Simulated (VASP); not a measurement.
# Bi (Im-3m) in VASP: further runs, part 2 of 3

VASP 6.6.1. The steps go on from the part before.

## (3) Electric field gradients, PBE

This run uses another cell than the first one, of 31.66 Å³/atom.

INCAR

```
ALGO     = Normal         # electronic algorithm
EDIFF    = 1E-8           # SCF threshold, eV
ENCUT    = 520            # plane-wave cutoff, eV
GGA      = PE             # functional
ISIF     = 2              # what is computed and relaxed
ISMEAR   = -1             # smearing method
LASPH    = True           # aspherical terms in the spheres
LCHARG   = False          # write CHGCAR
LEFG     = True         
LREAL    = False          # projectors in reciprocal space
LWAVE    = False          # write WAVECAR
NBANDS   = 14             # bands
NELM     = 100            # most SCF steps
PREC     = Accurate       # precision mode
SIGMA    = 0.08           # smearing width, eV
```

KPOINTS

```
k-points
0
Gamma
  13 13 13
```

POSCAR

```
Bi
1.0
   -1.9929516146      1.9929516146      1.9929516146
    1.9929516146     -1.9929516146      1.9929516146
    1.9929516146      1.9929516146     -1.9929516146
Bi
1
Direct
    0.0000000000      0.0000000000      0.0000000000
```

Potentials or basis: VASP PAW PBE potentials, release 64 (Bi_d).

Run with:

```bash
$ cat potpaw_PBE.64/Bi_d/POTCAR > POTCAR
$ mpirun -np 1 vasp_std > vasp.out
```

OUTCAR:

```text
EDIFF = 1E-8
   ENCUT = 520
   GGA = PE
   ISIF = 2
   ISMEAR = -1
   LASPH = True
   LREAL = False
   NELM = 100
   PREC = Accurate

 ion  position               nearest neighbor table
   1  0.000  0.000  0.000-

  LATTYP: Found a body centered cubic cell.
 ALAT       =     3.9859032292

  Lattice vectors:

 A1 = (  -1.9929516146,   1.9929516146,   1.9929516146)
 A2 = (   1.9929516146,  -1.9929516146,   1.9929516146)
 A3 = (   1.9929516146,   1.9929516146,  -1.9929516146)

Analysis of symmetry for initial positions (statically):
=====================================================================
 Subroutine PRICEL returns:
 Original cell was already a primitive cell.

 Routine SETGRP: Setting up the symmetry group for a
 body centered cubic supercell.

 Subroutine GETGRP returns: Found 48 space group operations
 (whereof 48 operations were pure point group operations)
 out of a pool of 48 trial point group operations.

The static configuration has the point symmetry O_h .

Analysis of symmetry for dynamics (positions and initial velocities):
=====================================================================
 Subroutine PRICEL returns:
 Original cell was already a primitive cell.

 Routine SETGRP: Setting up the symmetry group for a
 body centered cubic supercell.

 Subroutine GETGRP returns: Found 48 space group operations
 (whereof 48 operations were pure point group operations)
 out of a pool of 48 trial point group operations.

The dynamic configuration has the point symmetry O_h .

 Subroutine INISYM returns: Found 48 space group operations
 (whereof 48 operations are pure point group operations),
 and found     1 'primitive' translations

----------------------------------------------------------------------------------------

                                     Primitive cell

  volume of cell :      31.6629

  direct lattice vectors                    reciprocal lattice vectors
    -1.992951615  1.992951615  1.992951615     0.000000000  0.250884164  0.250884164
     1.992951615 -1.992951615  1.992951615     0.250884164  0.000000000  0.250884164
     1.992951615  1.992951615 -1.992951615     0.250884164  0.250884164  0.000000000

  length of vectors
     3.451893454  3.451893454  3.451893454     0.354803788  0.354803788  0.354803788

  position of ions in fractional coordinates (direct lattice)
     0.000000000  0.000000000  0.000000000

  ion indices of the primitive-cell ions
   primitive index   ion index
                 1           1

----------------------------------------------------------------------------------------

 KPOINTS: k-points

Automatic generation of k-mesh.
 Grid dimensions read from file:
 generate k-points for:   13   13   13

 Generating k-lattice:

  Cartesian coordinates                     Fractional coordinates (reciprocal lattice)
     0.000000000  0.019298782  0.019298782     0.076923077  0.000000000  0.000000000
[... 73 lines left out ...]
   EFERMI =   0.00;   METHOD = LEGACY
   ISMEAR =    -1;   SIGMA  =   0.08  broadening in eV -4-tet -1-fermi 0-gaus
   EFERMI_NEDOS =   21; number of points for ismear=-14 and -15
   IALGO  =     38    algorithm
   IMIX   =      4    mixing-type and parameters
     AMIX     =   0.40;   BMIX     =  1.00
     AMIX_MAG =   1.60;   BMIX_MAG =  1.00
  volume/ion in A,a.u.               =      31.66       213.67
  Fermi-wavevector in a.u.,A,eV,Ry     =   1.276209  2.411685 22.159940  1.628710
  Thomas-Fermi vector in A             =   2.408878
   LORBIT       =      0    0 simple, 1 ext, 2 COOP (PROOUT), +10 PAW based schemes
   GGA     = PE    functional components
   LHFCALC =     F    Hartree Fock is set to
   AEXX    =    0.0000 exact exchange contribution
   IVDW    =     0    specifies the selected vdW correction
   LEPSILON=     F    determine dielectric tensor
   LRPA    =     F    only Hartree local field effects (RPA)
 non-spin polarized calculation
  energy-cutoff  :      520.00
  volume of cell :       31.66
 maximum number of plane-waves:       887
 NGX is ok and might be reduce to    28
   NGX = 13   NGY = 13   NGZ = 13

 number of electron      14.9999999 magnetization

 Free energy of the ion-electron system (eV)
  ---------------------------------------------------
  ext. energy  EPLUGINS =         0.00000000
  ---------------------------------------------------
  free energy    TOTEN  =        -3.76597903 eV

  energy without entropy =       -3.75235534  energy(sigma->0) =       -3.75916718

 E-fermi :   7.6729     XC(G=0): -10.2096

 val. band max:        7.5160186751   @ k =  -0.4615  -0.4615   0.3077
 cond. band min:       7.6942221219   @ k =  -0.3077   0.3846   0.1538
 fundamental gap:      0.1782034468
 Fermi energy:         7.6728838399

 k-point     1 :       0.0000    0.0000    0.0000
  band No.  band energies     occupation
      1     -15.3189      2.00000
      2     -15.3189      2.00000
      3     -15.3189      2.00000
      4     -15.1976      2.00000
      5     -15.1976      2.00000
      6      -5.6975      2.00000
      7      12.7002      0.00000
      8      12.7002      0.00000
      9      12.7002      0.00000
     10      16.6125      0.00000
     11      18.1746      0.00000
     12      18.1746      0.00000
     13      18.1746      0.00000
     14      19.2752      0.00000
[... 377 lines left out ...]
      1     -15.3354      2.00000
      2     -15.2957      2.00000
      3     -15.2125      2.00000
      4     -15.2038      2.00000
      5     -15.1794      2.00000
      6      -3.9314      2.00000
      7       5.4386      2.00000
      8       9.0524      0.00000
      9      10.3345      0.00000
     10      16.0115      0.00000
     11      17.0835      0.00000
     12      19.0838      0.00000
     13      20.1423      0.00000
     14      22.1368      0.00000

 [... further k-points ...]

------------------------ aborting loop because EDIFF is reached ----------------------------------------

  FORCE on cell =-STRESS in cart. coord.  units (eV):
  Direction    XX          YY          ZZ          XY          YZ          ZX
  --------------------------------------------------------------------------------------
  -------------------------------------------------------------------------------------
  Total       -0.0049665     -0.0049665     -0.0049665      0.0000000      0.0000000     -0.0000000
  in kB       -0.2513114     -0.2513114     -0.2513114      0.0000000      0.0000000     -0.0000000
  external PRESSURE =      -0.2513114 kB  Pullay stress =       0.0000000 kB

 VOLUME and BASIS-vectors are now :
 -----------------------------------------------------------------------------
  energy-cutoff  :      520.00
  volume of cell :       31.66
      direct lattice vectors                 reciprocal lattice vectors
    -1.992951615  1.992951615  1.992951615     0.000000000  0.250884164  0.250884164
     1.992951615 -1.992951615  1.992951615     0.250884164  0.000000000  0.250884164
     1.992951615  1.992951615 -1.992951615     0.250884164  0.250884164  0.000000000

 POSITION                                       TOTAL-FORCE (eV/Angst)
 -----------------------------------------------------------------------------------
      0.00000      0.00000      0.00000         0.000000     -0.000000     -0.000000
 -----------------------------------------------------------------------------------
    total drift:                               -0.000000     -0.000000     -0.000000

  FREE ENERGIE OF THE ION-ELECTRON SYSTEM (eV)
  ---------------------------------------------------
  free  energy   TOTEN  =        -3.7659790322 eV

  energy  without entropy=       -3.7523553374  energy(sigma->0) =       -3.75916718

 Electric field gradients (V/A^2)
---------------------------------------------------------------------
 ion       V_xx      V_yy      V_zz      V_xy      V_xz      V_yz
---------------------------------------------------------------------
   1      -0.000     0.000     0.000     0.001     0.001     0.001
---------------------------------------------------------------------

 Electric field gradients after diagonalization (V/A^2)
 (convention: |V_zz| > |V_xx| > |V_yy|)
----------------------------------------------------------------------
 ion       V_xx      V_yy      V_zz     asymmetry (V_yy - V_xx)/ V_zz
----------------------------------------------------------------------
   1      -0.001    -0.001     0.002       0.000
----------------------------------------------------------------------

           NMR quadrupolar parameters

 Cq : quadrupolar parameter    Cq=e*Q*V_zz/h
 eta: asymmetry parameters     (V_yy - V_xx)/ V_zz
 Q  : nuclear electric quadrupole moment in mb (millibarn)
----------------------------------------------------------------------
 ion       Cq(MHz)       eta       Q (mb)
----------------------------------------------------------------------
   1       0.000       0.000       1.000
----------------------------------------------------------------------
```

Run time: 14 s. Hardware: 1 thread of Intel Xeon 6975P-C (Granite Rapids), shared host; peak memory 0.17 GiB.

Results:

| Item | Value |
| --- | --- |
| Free energy | -3.7660 eV |
| Pressure | 0.0 GPa |
| Band gap on the k mesh | zero (an odd number of electrons rules out a gap without spin polarisation) |
| Largest electric field gradient by atom | zero within the noise of the run |

Levels at points of the mesh, in eV from the Fermi level:
```tsv
k point	band 3	band 4	band 5	band 6	band 7	band 8	band 9	band 10	band 11	band 12
(0.00, 0.00, 0.00)	-22.99	-22.87	-22.87	-13.37	5.03	5.03	5.03	8.94	10.50	10.50
```

Caveat: spin-orbit coupling is left out, which moves the levels of the heavy elements.

## (4) Electric field gradients, PBE (32.30 Å³/atom)

This run uses another cell than the first one, of 32.30 Å³/atom.

INCAR

```
  ALGO = Normal
  EDIFF = 1E-8
  ENCUT = 520
  GGA = PE
  ISIF = 2
  ISMEAR = -1
  LASPH = True
  LCHARG = False
  LEFG = True
  LREAL = False
  LWAVE = False
  NBANDS = 14
  NELM = 100
  PREC = Accurate
  SIGMA = 0.08
```

KPOINTS is that of step 3.

POSCAR

```
Bi
1.0
   -2.0061503543      2.0061503543      2.0061503543
    2.0061503543     -2.0061503543      2.0061503543
    2.0061503543      2.0061503543     -2.0061503543
Bi
1
Direct
    0.0000000000      0.0000000000      0.0000000000
```

Potentials or basis: VASP PAW PBE potentials, release 64 (Bi_d).

Run with:

```bash
$ cat potpaw_PBE.64/Bi_d/POTCAR > POTCAR
$ mpirun -np 1 vasp_std > vasp.out
```

OUTCAR:

```text
EDIFF = 1E-8
   ENCUT = 520
   GGA = PE
   ISIF = 2
   ISMEAR = -1
   LASPH = True
   LREAL = False
   NELM = 100
   PREC = Accurate

 ion  position               nearest neighbor table
   1  0.000  0.000  0.000-

  LATTYP: Found a body centered cubic cell.
 ALAT       =     4.0123007086

  Lattice vectors:

 A1 = (  -2.0061503543,   2.0061503543,   2.0061503543)
 A2 = (   2.0061503543,  -2.0061503543,   2.0061503543)
 A3 = (   2.0061503543,   2.0061503543,  -2.0061503543)

Analysis of symmetry for initial positions (statically):
=====================================================================
 Subroutine PRICEL returns:
 Original cell was already a primitive cell.

 Routine SETGRP: Setting up the symmetry group for a
 body centered cubic supercell.

 Subroutine GETGRP returns: Found 48 space group operations
 (whereof 48 operations were pure point group operations)
 out of a pool of 48 trial point group operations.

The static configuration has the point symmetry O_h .

Analysis of symmetry for dynamics (positions and initial velocities):
=====================================================================
 Subroutine PRICEL returns:
 Original cell was already a primitive cell.

 Routine SETGRP: Setting up the symmetry group for a
 body centered cubic supercell.

 Subroutine GETGRP returns: Found 48 space group operations
 (whereof 48 operations were pure point group operations)
 out of a pool of 48 trial point group operations.

The dynamic configuration has the point symmetry O_h .

[... 160 lines left out ...]
      8      12.3198      0.00000
      9      12.3198      0.00000
     10      16.1253      0.00000
     11      17.9262      0.00000
     12      17.9262      0.00000
     13      17.9262      0.00000
     14      18.9119      0.00000
[... 377 lines left out ...]
      1     -15.5624      2.00000
      2     -15.5250      2.00000
      3     -15.4478      2.00000
      4     -15.4398      2.00000
      5     -15.4164      2.00000
      6      -4.0946      2.00000
      7       5.2190      2.00000
      8       8.7893      0.00000
      9      10.0536      0.00000
     10      15.6646      0.00000
     11      16.7365      0.00000
     12      18.7861      0.00000
     13      19.7641      0.00000
     14      21.7344      0.00000

 [... further k-points ...]

------------------------ aborting loop because EDIFF is reached ----------------------------------------

  FORCE on cell =-STRESS in cart. coord.  units (eV):
  Direction    XX          YY          ZZ          XY          YZ          ZX
  --------------------------------------------------------------------------------------
  -------------------------------------------------------------------------------------
  Total       -0.2086525     -0.2086525     -0.2086525      0.0000000      0.0000000      0.0000000
  in kB      -10.3510335    -10.3510335    -10.3510335      0.0000000      0.0000000      0.0000000
  external PRESSURE =     -10.3510335 kB  Pullay stress =       0.0000000 kB

 VOLUME and BASIS-vectors are now :
 -----------------------------------------------------------------------------
  energy-cutoff  :      520.00
  volume of cell :       32.30
      direct lattice vectors                 reciprocal lattice vectors
    -2.006150354  2.006150354  2.006150354     0.000000000  0.249233563  0.249233563
     2.006150354 -2.006150354  2.006150354     0.249233563  0.000000000  0.249233563
     2.006150354  2.006150354 -2.006150354     0.249233563  0.249233563  0.000000000

 POSITION                                       TOTAL-FORCE (eV/Angst)
 -----------------------------------------------------------------------------------
      0.00000      0.00000      0.00000         0.000000      0.000000     -0.000000
 -----------------------------------------------------------------------------------
    total drift:                               -0.000000     -0.000000     -0.000000

  FREE ENERGIE OF THE ION-ELECTRON SYSTEM (eV)
  ---------------------------------------------------
  free  energy   TOTEN  =        -3.7641427665 eV

  energy  without entropy=       -3.7508643671  energy(sigma->0) =       -3.75750357

 Electric field gradients (V/A^2)
---------------------------------------------------------------------
 ion       V_xx      V_yy      V_zz      V_xy      V_xz      V_yz
---------------------------------------------------------------------
   1       0.000    -0.000    -0.000     0.001     0.001     0.001
---------------------------------------------------------------------

 Electric field gradients after diagonalization (V/A^2)
 (convention: |V_zz| > |V_xx| > |V_yy|)
----------------------------------------------------------------------
 ion       V_xx      V_yy      V_zz     asymmetry (V_yy - V_xx)/ V_zz
----------------------------------------------------------------------
   1      -0.001    -0.001     0.002       0.000
----------------------------------------------------------------------

           NMR quadrupolar parameters

 Cq : quadrupolar parameter    Cq=e*Q*V_zz/h
 eta: asymmetry parameters     (V_yy - V_xx)/ V_zz
 Q  : nuclear electric quadrupole moment in mb (millibarn)
----------------------------------------------------------------------
 ion       Cq(MHz)       eta       Q (mb)
----------------------------------------------------------------------
   1       0.000       0.000       1.000
----------------------------------------------------------------------
```

OSZICAR:

```text
N       E                     dE             d eps       ncg     rms          rms(c)
DAV:   1     0.115501192645E+03    0.11550E+03   -0.76713E+03  2366   0.123E+03
DAV:   2     0.305953818062E+01   -0.11244E+03   -0.10893E+03  2490   0.341E+02
DAV:   3    -0.360440955846E+01   -0.66639E+01   -0.66354E+01  2970   0.809E+01
DAV:   4    -0.376008962751E+01   -0.15568E+00   -0.15564E+00  2928   0.130E+01
DAV:   5    -0.376697213590E+01   -0.68825E-02   -0.68823E-02  3464   0.252E+00    0.453E-01
DAV:   6    -0.376402219136E+01    0.29499E-02   -0.77674E-03  3160   0.118E+00    0.278E-01
DAV:   7    -0.376404798222E+01   -0.25791E-04   -0.51413E-03  3126   0.945E-01    0.835E-02
DAV:   8    -0.376414137845E+01   -0.93396E-04   -0.51511E-04  3016   0.326E-01    0.102E-02
DAV:   9    -0.376414259426E+01   -0.12158E-05   -0.11120E-05  3396   0.418E-02    0.424E-03
DAV:  10    -0.376414265092E+01   -0.56655E-07   -0.11282E-06  2952   0.107E-02    0.519E-04
DAV:  11    -0.376414275159E+01   -0.10067E-06   -0.79847E-08  3204   0.362E-03    0.126E-04
DAV:  12    -0.376414276174E+01   -0.10158E-07   -0.62287E-09  2052   0.126E-03    0.522E-05
DAV:  13    -0.376414276650E+01   -0.47564E-08   -0.88494E-10  1938   0.440E-04
   1 F= -.37641428E+01 E0= -.37575036E+01  d E =-.132784E-01
```

stdout:

```text
POSCAR found type information on POSCAR Bi
 POSCAR found :  1 types and       1 ions
 scaLAPACK will be used
 LDA part: xc-table for (Slater+PW92), standard interpolation
 POSCAR, INCAR and KPOINTS ok, starting setup
 FFT: planning ... GRIDC
 FFT: planning ... GRID_SOFT
 FFT: planning ... GRID
 WAVECAR not read
 entering main loop
ion   1
```

Run time: 15 s. Hardware: 1 thread of Intel Xeon 6975P-C (Granite Rapids), shared host; peak memory 0.17 GiB.

Results:

```yaml
Free_energy: -3.7641 eV
Pressure: -1.0 GPa
Band_gap_on_the_k_mesh: zero (an odd number of electrons rules out a gap without spin polarisation)
Largest_electric_field_gradient_by_atom: zero within the noise of the run
```

Caveat: spin-orbit coupling is left out, which moves the levels of the heavy elements.

[end of part 2 of 3]
